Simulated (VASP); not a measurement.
Set up this calculation in VASP 6.6.1, as the native input.

* Task: single point
* Functional: r2SCAN
* Potentials or basis: VASP PAW PBE potentials, release 64 (Be, Te)
* Cutoff: 520 eV
* k mesh: 2 × 2 × 2
* Occupations: fermi-dirac, width 0.146 eV
* Spin: no spin polarisation
* Dipole correction: no
* Further INCAR settings: LREAL = Auto; ALGO = Normal; EDIFF = 1e-06; NBANDS = 46

BeTe:

```xyz
16
Lattice="0.0000 5.3684 5.3684 5.3684 0.0000 5.3684 5.3684 5.3684 0.0000" Properties=species:S:1:pos:R:3 pbc="T T T"
Be    0.0470    0.2138    0.0916
Be    2.5842    2.4391   -0.0581
Be    2.8444   -0.0990    2.3146
Be    5.2829    2.6306    2.6085
Be   -0.1118    2.8216    2.9774
Be    2.8572    5.1980    2.4713
Be    2.9128    2.7564    5.3880
Be    5.2112    5.5333    5.7799
Te    2.6805    2.6958    2.7152
Te    5.3311    5.4123    2.6606
Te    5.3692    2.7027    5.3579
Te    7.9997    5.3292    5.3487
Te    2.6929    5.3903    5.3111
Te    5.4254    8.0176    5.3827
Te    5.2960    5.3567    8.1133
Te    8.0533    8.0811    8.0224
```

One way to write it, as run:

POSCAR

```
BeTe
1.0
    0.0000000000      5.3684330000      5.3684330000
    5.3684330000      0.0000000000      5.3684330000
    5.3684330000      5.3684330000      0.0000000000
Be Te
8 8
Direct
    0.0240704317     -0.0069999011      0.0157579502
   -0.0189293598      0.0081034820      0.4732738585
   -0.0585549824      0.4897130131      0.0401175725
   -0.0040757703      0.4899758458      0.4940848661
    0.5505193042      0.0040909517     -0.0249216112
    0.4481821790      0.0121597867      0.5200668426
    0.4872455333      0.5163920272      0.0261927456
    0.5683167695      0.5083247756      0.4623852994
    0.2543166693      0.2514625776      0.2478371249
    0.2553546817      0.2402394703      0.7528154864
    0.2506641137      0.7473664103      0.2527855894
    0.2494349841      0.7468864751      0.7432502185
    0.7458853449      0.2434366788      0.2581875382
    0.7427519352      0.2599024706      0.7507127313
    0.7613015753      0.7499906397      0.2365104491
    0.7497717677      0.7445959557      0.7555328529
```

INCAR.step1

```
  PREC = Accurate
  ENCUT = 520
  ISMEAR = -1
  SIGMA = 0.146
  LREAL = Auto
  LASPH = True
  NELM = 80
  NBANDS = 46
  GGA = PE
  ALGO = Normal
  EDIFF = 1E-4
  LWAVE = True
  LCHARG = False
```

INCAR.step2

```
  PREC = Accurate
  ENCUT = 520
  EDIFF = 1E-6
  ISMEAR = -1
  SIGMA = 0.146
  LREAL = Auto
  LASPH = True
  NELM = 80
  ALGO = Normal
  ISIF = 2
  LWAVE = False
  LCHARG = False
  METAGGA = R2SCAN
  LMIXTAU = True
  NBANDS = 46
  ISTART = 1
```

KPOINTS

```
regular mesh
0
Gamma
  2 2 2
```

Potentials or basis: VASP PAW PBE potentials, release 64 (Be, Te).

Launch:

```sh
$ cat potpaw_PBE.64/Be/POTCAR potpaw_PBE.64/Te/POTCAR > POTCAR
$ cp INCAR.step1 INCAR
$ mpirun -np 1 vasp_std > vasp.out
$ cp INCAR.step2 INCAR
$ mpirun -np 1 vasp_std > vasp.out
```

It gave:

```yaml
Pressure: 3.7 GPa
Largest_force: 1.019 eV/Å
Band_gap_on_the_k_mesh: zero (band 32 reaches 7.14 eV, above the bottom of band 33 at 7.12 eV)
```

Caveat: the k points lie up to 0.51 Å⁻¹ apart; the PAW data sets were made with another functional, which shifts forces and pressure a little; spin-orbit coupling is left out, which moves the levels of the heavy elements.

Wall time 18 min on 1 thread of Intel(R) Xeon(R) Platinum 8259CL CPU @ 2.50GHz (Skylake/Cascade Lake) (shared host), peak memory 0.49 GiB.
